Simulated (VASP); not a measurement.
# ScHCl2 (P6/mmm) in VASP: single point with PBE

Aim: the single point of ScHCl2 with PBE.

Everything below comes from runs of VASP 6.6.1. Logs are shortened: lines on timing, memory, paths and dates and some standing lists are left out, and cuts for length are marked.

### 1 The cell of the first run

It takes space group P6/mmm (No. 191, hexagonal). Conventional cell: a = 4.243 Å, b = 4.243 Å, c = 5.348 Å, α = 90.00°, β = 90.00°, γ = 120.00°. Within 3.7 Å of Sc (site symmetry 6/mmm) lie 2 H at 2.67 Å and 12 Cl at 3.63 Å. H (site symmetry 6/mmm) has 6 Cl at 2.45 Å and 2 Sc at 2.67 Å within 3.2 Å. Cl (site symmetry -6m2) has 3 Cl at 2.45 Å and 3 H at 2.45 Å within 3.2 Å.

The cell was generated, and may not be a known phase.

### 2 Single point, PBE

File INCAR:

```
SYSTEM = ScHCl2
PREC = Accurate
ENCUT = 500
EDIFF = 1E-6
ISMEAR = 0
SIGMA = 0.1
LREAL = .FALSE.
LASPH = .TRUE.
NELM = 120
ALGO = Normal
ISIF = 2
LWAVE = .FALSE.
LCHARG = .TRUE.
GGA = PE
LELF = .TRUE.
LVHAR = .TRUE.
NBANDS = 21
GGA_COMPAT = .FALSE.
```

File KPOINTS:

```
regular mesh
0
G
  6 6 4
  0 0 0
```

File POSCAR:

```
ScHCl2
1.0
    4.2432059500      0.0000000000      0.0000000000
   -2.1216029800      3.6747241500      0.0000000000
    0.0000000000      0.0000000000      5.3476018900
Sc H Cl
1 1 2
Direct
    0.0000000000      0.0000000000      0.5000000000
    0.0000000000      0.0000000000      0.0000000000
    0.3333333300      0.6666666700      0.0000000000
    0.6666666700      0.3333333300      0.0000000000
```

Potentials or basis: VASP PAW PBE potentials, release 64 (Sc_sv, H, Cl).

Started as:

```console
> cat potpaw_PBE.64/Sc_sv/POTCAR potpaw_PBE.64/H/POTCAR potpaw_PBE.64/Cl/POTCAR > POTCAR
> mpirun -np 1 vasp_std > vasp.out
```

OUTCAR:

```text
SYSTEM = ScHCl2
   PREC = Accurate
   ENCUT = 500
   EDIFF = 1E-6
   ISMEAR = 0
   LREAL = .FALSE.
   LASPH = .TRUE.
   NELM = 120
   ISIF = 2
   GGA = PE

 ion  position               nearest neighbor table
   1  0.000  0.000  0.500-
   2  0.000  0.000  0.000-
   3  0.333  0.667  0.000-   4 2.45   4 2.45   4 2.45
   4  0.667  0.333  0.000-   3 2.45   3 2.45   3 2.45

  LATTYP: Found a hexagonal cell.
 ALAT       =     4.2432059500
 C/A-ratio  =     1.2602739422

  Lattice vectors:

 A1 = (   4.2432059500,   0.0000000000,   0.0000000000)
 A2 = (  -2.1216029800,   3.6747241500,   0.0000000000)
 A3 = (   0.0000000000,   0.0000000000,   5.3476018900)

Analysis of symmetry for initial positions (statically):
=====================================================================
 Subroutine PRICEL returns:
 Original cell was already a primitive cell.

 Routine SETGRP: Setting up the symmetry group for a
 hexagonal supercell.

 Subroutine GETGRP returns: Found 24 space group operations
 (whereof 24 operations were pure point group operations)
 out of a pool of 24 trial point group operations.

The static configuration has the point symmetry D_6h.

Analysis of symmetry for dynamics (positions and initial velocities):
=====================================================================
 Subroutine PRICEL returns:
 Original cell was already a primitive cell.

 Routine SETGRP: Setting up the symmetry group for a
 hexagonal supercell.

 Subroutine GETGRP returns: Found 24 space group operations
 (whereof 24 operations were pure point group operations)
 out of a pool of 24 trial point group operations.

The dynamic configuration has the point symmetry D_6h.

 Subroutine INISYM returns: Found 24 space group operations
 (whereof 24 operations are pure point group operations),
 and found     1 'primitive' translations

----------------------------------------------------------------------------------------

                                     Primitive cell

  volume of cell :      83.3831

  direct lattice vectors                    reciprocal lattice vectors
     4.243205950  0.000000000  0.000000000     0.235670861  0.136064635  0.000000000
    -2.121602980  3.674724150  0.000000000     0.000000000  0.272129270  0.000000000
[... 81 lines left out ...]
   LSORBIT =      F    spin-orbit coupling
   LASPH  =      T    aspherical Exc in radial PAW
   ENCUT  =  500.0 eV  36.75 Ry    6.06 a.u.   7.74  7.74  9.75*2*pi/ulx,y,z
   NELM   =    120;   NELMIN=  2; NELMDL= -5     # of ELM steps
   EDIFF  = 0.1E-05   stopping-criterion for ELM
   LREAL  =      F    real-space projection
   EDIFFG = 0.1E-04   stopping-criterion for IOM
   NSW    =      0    number of steps for IOM
   IBRION =     -1    ionic relax: 0-MD 1-quasi-New 2-CG
   NFREE  =      0    steps in history (QN), initial steepest desc. (CG)
   ISIF   =      2    stress and relaxation
   ISYM   =      2    0-nonsym 1-usesym 2-fastsym
   POTIM  = 0.5000    time-step for ionic-motion
   TEBEG  =    0.0;   TEEND  =   0.0 temperature during run
   PSTRESS=    0.0 pullay stress
   NELECT =      26.0000    total number of electrons
   NUPDOWN=      -1.0000    fix difference up-down
   EMIN   =  10.00;   EMAX   =-10.00  energy-range for DOS
   EFERMI =   0.00;   METHOD = LEGACY
   ISMEAR =     0;   SIGMA  =   0.10  broadening in eV -4-tet -1-fermi 0-gaus
   EFERMI_NEDOS =   21; number of points for ismear=-14 and -15
   IALGO  =     38    algorithm
   IMIX   =      4    mixing-type and parameters
     AMIX     =   0.40;   BMIX     =  1.00
     AMIX_MAG =   1.60;   BMIX_MAG =  1.00
  volume/ion in A,a.u.               =      20.85       140.67
  Fermi-wavevector in a.u.,A,eV,Ry     =   1.110129  2.097839 16.767624  1.232386
  Thomas-Fermi vector in A             =   2.246677
   LORBIT       =      0    0 simple, 1 ext, 2 COOP (PROOUT), +10 PAW based schemes
   GGA     = PE    functional components
   LHFCALC =     F    Hartree Fock is set to
   AEXX    =    0.0000 exact exchange contribution
   IVDW    =     0    specifies the selected vdW correction
   LEPSILON=     F    determine dielectric tensor
   LRPA    =     F    only Hartree local field effects (RPA)
 non-spin polarized calculation
 Gauss-broadening in eV      SIGMA  =   0.10
  energy-cutoff  :      500.00
  volume of cell :       83.38
 maximum number of plane-waves:      2136
 NGX is ok and might be reduce to    32
   NGX = 15   NGY = 15   NGZ = 19

 number of electron      25.9999999 magnetization

 Free energy of the ion-electron system (eV)
  ---------------------------------------------------
  ext. energy  EPLUGINS =         0.00000000
  ---------------------------------------------------
  free energy    TOTEN  =        -9.40509131 eV

  energy without entropy =       -9.37731055  energy(sigma->0) =       -9.39120093

 E-fermi :   3.3796     XC(G=0):  -8.8431

 val. band max:        3.3720842746   @ k =   0.3333   0.0000   0.5000
 cond. band min:       3.3797303757   @ k =   0.5000   0.0000   0.5000
 fundamental gap:      0.0076461011
 Fermi energy:         3.3795625219

 k-point     1 :       0.0000    0.0000    0.0000
  band No.  band energies     occupation
      1     -47.9982      2.00000
      2     -26.6064      2.00000
      3     -26.6064      2.00000
      4     -26.5043      2.00000
      5     -14.5677      2.00000
      6     -10.3389      2.00000
[... 493 lines left out ...]
     20       7.0642      0.00000
     21       7.0642      0.00000

------------------------ aborting loop because EDIFF is reached ----------------------------------------

  FORCE on cell =-STRESS in cart. coord.  units (eV):
  Direction    XX          YY          ZZ          XY          YZ          ZX
  --------------------------------------------------------------------------------------
  -------------------------------------------------------------------------------------
  Total        5.9333286      5.9333287     -7.2908274     -0.0000000      0.0000000     -0.0000000
  in kB      114.0068809    114.0068812   -140.0907552     -0.0000002      0.0000000     -0.0000000
  external PRESSURE =      29.3076690 kB  Pullay stress =       0.0000000 kB

 VOLUME and BASIS-vectors are now :
 -----------------------------------------------------------------------------
  energy-cutoff  :      500.00
  volume of cell :       83.38
      direct lattice vectors                 reciprocal lattice vectors
     4.243205950  0.000000000  0.000000000     0.235670861  0.136064635  0.000000000
    -2.121602980  3.674724150  0.000000000     0.000000000  0.272129270  0.000000000
     0.000000000  0.000000000  5.347601890     0.000000000  0.000000000  0.186999710

 POSITION                                       TOTAL-FORCE (eV/Angst)
 -----------------------------------------------------------------------------------
      0.00000      0.00000      2.67380        -0.000000      0.000000      0.000000
      0.00000      0.00000      0.00000        -0.000000      0.000000      0.000000
     -0.00000      2.44982      0.00000        -0.000000     -0.000000      0.000000
      2.12160      1.22491      0.00000         0.000000      0.000000      0.000000
 -----------------------------------------------------------------------------------
    total drift:                               -0.000000      0.000000      0.000000

  FREE ENERGIE OF THE ION-ELECTRON SYSTEM (eV)
  ---------------------------------------------------
  free  energy   TOTEN  =        -9.4050913070 eV

  energy  without entropy=       -9.3773105526  energy(sigma->0) =       -9.39120093
```

stdout:

```text
POSCAR found type information on POSCAR ScH Cl
 POSCAR found :  3 types and       4 ions
 scaLAPACK will be used
 LDA part: xc-table for (Slater+PW92), standard interpolation
 POSCAR, INCAR and KPOINTS ok, starting setup
 FFT: planning ... GRIDC
 FFT: planning ... GRID_SOFT
 FFT: planning ... GRID
 WAVECAR not read
 entering main loop
```

Run time: 26 s. Hardware: 1 thread of Intel Xeon 8481C, shared host; peak memory 0.21 GiB.

Results:

```yaml
Free_energy: -9.4051 eV
Pressure: 2.9 GPa
Band_gap_on_the_k_mesh: zero (bands 13 and 14 overlap by 2.13 eV)
```

Levels at points of the mesh, in eV from the Fermi level:
```tsv
k point	band 10	band 11	band 12	band 13	band 14	band 15	band 16	band 17
(0.00, 0.00, 0.00)	-2.61	-2.22	-2.07	-2.07	-1.76	0.37	0.37	0.83
(0.50, 0.00, 0.00)	-3.67	-1.38	-0.60	-0.50	-0.06	0.64	0.94	0.97
(0.00, 0.00, 0.50)	-2.29	-2.18	-2.18	-1.77	-0.68	0.25	0.25	1.12
(0.50, 0.00, 0.50)	-4.05	-1.40	0.00	0.05	0.06	0.50	0.62	0.87
```

Caveat: the stress differs along the axes, from -14 to 11 GPa.
